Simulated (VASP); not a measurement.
Wanted: the native input for a VASP 6.6.1 run.

- Task: single point
- Functional: PBE
- Potentials or basis: VASP PAW PBE potentials, release 64 (Ca_sv, O)
- Cutoff: 600 eV
- k mesh: 8 × 8 × 8
- Occupations: gaussian, width 0.02 eV
- Spin: no spin polarisation
- Dipole correction: no
- Further INCAR settings: ALGO = Normal; EDIFF = 1e-06; NBANDS = 15

The structure of CaO lies in POSCAR:

```
CaO
1.0
    0.0000000000      2.3657552891      2.3657552891
    2.3657552891      0.0000000000      2.3657552891
    2.3657552891      2.3657552891      0.0000000000
Ca O
1 1
Direct
    0.0000000000      0.0000000000      0.0000000000
    0.5000000000      0.5000000000      0.5000000000
```

The input as run:

INCAR

```
PREC = Accurate ; ENCUT = 600
EDIFF = 1E-6 ; ISMEAR = 0
SIGMA = 0.02 ; LREAL = F
LASPH = T ; NELM = 120
ALGO = Normal ; ISIF = 2
LWAVE = F ; LCHARG = F
GGA = PE ; NBANDS = 15
GGA_COMPAT = F
```

KPOINTS

```
Automatic mesh
0
Gamma
  8 8 8
```

Potentials or basis: VASP PAW PBE potentials, release 64 (Ca_sv, O).

Launch:

```console
$ cat potpaw_PBE.64/Ca_sv/POTCAR potpaw_PBE.64/O/POTCAR > POTCAR
$ mpirun -np 1 vasp_std > vasp.out
```

It gave:

- Pressure: 8.1 GPa
- Band gap on the k mesh: 3.62 eV (least direct gap 3.98 eV)

Caveat: the cell stands under pressure.

It took 15 s on 1 thread of Intel Xeon 8481C (shared host), peak memory 0.16 GiB.
